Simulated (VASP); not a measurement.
A run of VASP 6.6.1:

File INCAR:

```
ALGO     = Normal         # electronic algorithm
EDIFF    = 1E-7           # SCF threshold, eV
EDIFFG   = -0.001         # ionic threshold
ENCUT    = 600            # plane-wave cutoff, eV
GGA      = PE             # functional
GGA_COMPAT= False        
IBRION   = 2              # ionic algorithm
ISIF     = 3              # what is computed and relaxed
ISMEAR   = 0              # smearing method
LASPH    = True           # aspherical terms in the spheres
LCHARG   = False          # write CHGCAR
LREAL    = False          # projectors in reciprocal space
LWAVE    = False          # write WAVECAR
NELM     = 120            # most SCF steps
NELMIN   = 4            
NSW      = 80             # ionic steps
PREC     = Accurate       # precision mode
SIGMA    = 0.01           # smearing width, eV
```

Contents of KPOINTS:

```
k-points
0
Gamma
  12 12 12
```

POSCAR

```
MgO
1.0
    0.0000000000      2.1269997920      2.1269997920
    2.1269997920      0.0000000000      2.1269997920
    2.1269997920      2.1269997920      0.0000000000
Mg O
1 1
Direct
    0.0000000000      0.0000000000      0.0000000000
    0.5000000000      0.5000000000      0.5000000000
```

Potentials or basis: VASP PAW PBE potentials, release 64 (Mg, O).

Command:

```sh
$ cat potpaw_PBE.64/Mg/POTCAR potpaw_PBE.64/O/POTCAR > POTCAR
$ mpirun -np 1 vasp_std > vasp.out
```

Hardware: 1 thread of Intel Xeon 8481C, on a shared host.

Question: How long does it take, and how much memory?

Answer: Run time: 39 s on 1 thread of Intel Xeon 8481C, with other jobs on the host, peak memory 0.15 GiB. Counts: scf iterations 23, k points 72, ion steps 3.
